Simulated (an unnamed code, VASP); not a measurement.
# Co2Si: VASP beside the unnamed code

```
Co Si
1.0
     4.88699    0.00000    0.00000
     0.00000    3.71287    0.00000
     0.00000    0.00000    7.03803
Co Si
8 4
Direct
  0.96411 0.75000 0.21751
  0.03589 0.25000 0.78249
  0.53589 0.25000 0.71751
  0.46411 0.75000 0.28249
  0.82660 0.75000 0.56447
  0.17340 0.25000 0.43553
  0.67340 0.25000 0.06447
  0.32660 0.75000 0.93553
  0.29697 0.75000 0.60578
  0.70303 0.25000 0.39422
  0.20303 0.25000 0.10578
  0.79697 0.75000 0.89422
```

Alike in both runs: functional PBE; k mesh 4 × 6 × 4; occupations gaussian, width 0.1 eV; collinear spin.

The unnamed code relaxed the structure, and its values are those at the end. VASP's run is a single point on that final structure, the one shown.

|  | VASP | unnamed code |
| --- | --- | --- |
| version | VASP 6.6.1 | unnamed code |
| potentials or method | VASP PAW PBE potentials, release 64 (Co, Si) | scalar-relativistic, plane waves, PAW |
| plane-wave cutoff (eV) | 600 | 420 |
| valence electrons in the cell | 88 | 152 |

```tsv
	VASP	unnamed code	unnamed code less VASP
gap on the k mesh at the Fermi level (eV)	none	none	-
pressure (GPa)	-0.2	0.0	+0.18
rms of the force components (eV/Å)	0.007	0.003	-0.0038
net moment per atom (μB)	0.23	0.23	+0.001
size of the moment on the site where the two differ most (μB)	0.27	0.28	+0.012
```

Site moments also hang on the region over which each program counts them. A gap of «none» marks a metal or a gap that the smearing closes. The functional is the same, so the differences come from potentials, cutoffs and numerics. VASP's potentials hold 88 valence electrons a cell and the unnamed code's 152, so a difference there can come from the potentials and not from the codes.

Run times:

|  | VASP | unnamed code |
| --- | --- | --- |
| wall time | not given | 195 s |
| run on | 4 cores (one MPI rank each) | 4 threads |
| processor | virtual AMD Turin | Intel Xeon at 2.5 GHz (Skylake/Cascade Lake) |
| launch command | `mpirun -np 4 vasp_std > vasp.out` | `dft run input.yaml --threads 4 --pin off --max-ram 8192MiB --backend cpu --events-out ev --progress --plain --runs-dir out` |

Each run was timed once on a shared host, so it is rough. The unnamed code's time covers its whole relaxation, of 5 steps. The unnamed code was a development build.
